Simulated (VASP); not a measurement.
WSeS, 3 atoms in the cell. The cell holds a slab with vacuum, 3 atoms: a = 3.211 Å, b = 3.211 Å, c = 24.760 Å, α = 90.00°, β = 90.00°, γ = 120.00°. 

| Item | Value |
| --- | --- |
| Program | VASP 6.6.1 |
| Task | single point |
| Functional | PBEsol |
| Dispersion | D3(BJ) |
| Potentials or basis | VASP PAW PBE potentials, release 64 (S, W_sv, Se) |
| Cutoff | 400 eV |
| k mesh | 12 × 12 × 1 |
| Occupations | gaussian, width 0.04 eV |
| Spin | no spin polarisation |
| Dipole correction | yes |
| Further INCAR settings | ALGO = Normal; EDIFF = 1e-06; NBANDS = 20; NELMDL = -8 |

Potentials or basis: VASP PAW PBE potentials, release 64 (S, W_sv, Se).

Launch:

```console
$ cat potpaw_PBE.64/S/POTCAR potpaw_PBE.64/W_sv/POTCAR potpaw_PBE.64/Se/POTCAR > POTCAR
$ mpirun -np 1 vasp_std > vasp.out
```

Hardware: 1 thread of Intel(R) Xeon(R) Processor (Emerald Rapids) (shared host).

Question: Estimate the wall time of this run.

Answer: Wall time 77 s on 1 thread of Intel(R) Xeon(R) Processor (Emerald Rapids) (shared host), peak memory 0.33 GiB. Counts: scf iterations 27, k points 19.
